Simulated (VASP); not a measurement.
Here is a VASP 6.6.1 calculation.

INCAR

```
SYSTEM = Be
PREC = Accurate ; ENCUT = 600
EDIFF = 1E-6 ; ISMEAR = -1
SIGMA = 0.05 ; LREAL = .False.
LASPH = .True. ; NELM = 120
ALGO = Normal ; ISIF = 2
LWAVE = .False. ; LCHARG = .False.
GGA = PS ; NBANDS = 7
GGA_COMPAT = .False.
```

Contents of KPOINTS:

```
Automatic mesh
0
Gamma
  21 21 21
  0 0 0
```

Contents of POSCAR:

```
Be
1.0
    2.1662505468      0.0000000000      0.0000000000
    0.0000000000      2.1662505468      0.0000000000
    0.0000000000      0.0000000000      2.1662505468
Be
1
Direct
    0.0000000000      0.0000000000      0.0000000000
```

Potentials or basis: VASP PAW PBE potentials, release 64 (Be).

Command:

```console
$ cat potpaw_PBE.64/Be/POTCAR > POTCAR
$ mpirun -np 1 vasp_std > vasp.out
```

(1) Predict the band gap on the k mesh.

(2) Predict the pressure.

Answers

(1) zero (bands 1 and 2 overlap by 6.76 eV).

(2) 0.2 GPa.

Caveat: the PAW data sets were made with another functional, which shifts forces and pressure a little.

The PBEsol single point behind this needed 6.6 s of wall time on one MPI rank of Intel Xeon 8481C. The host was shared with other jobs, which can slow a run.
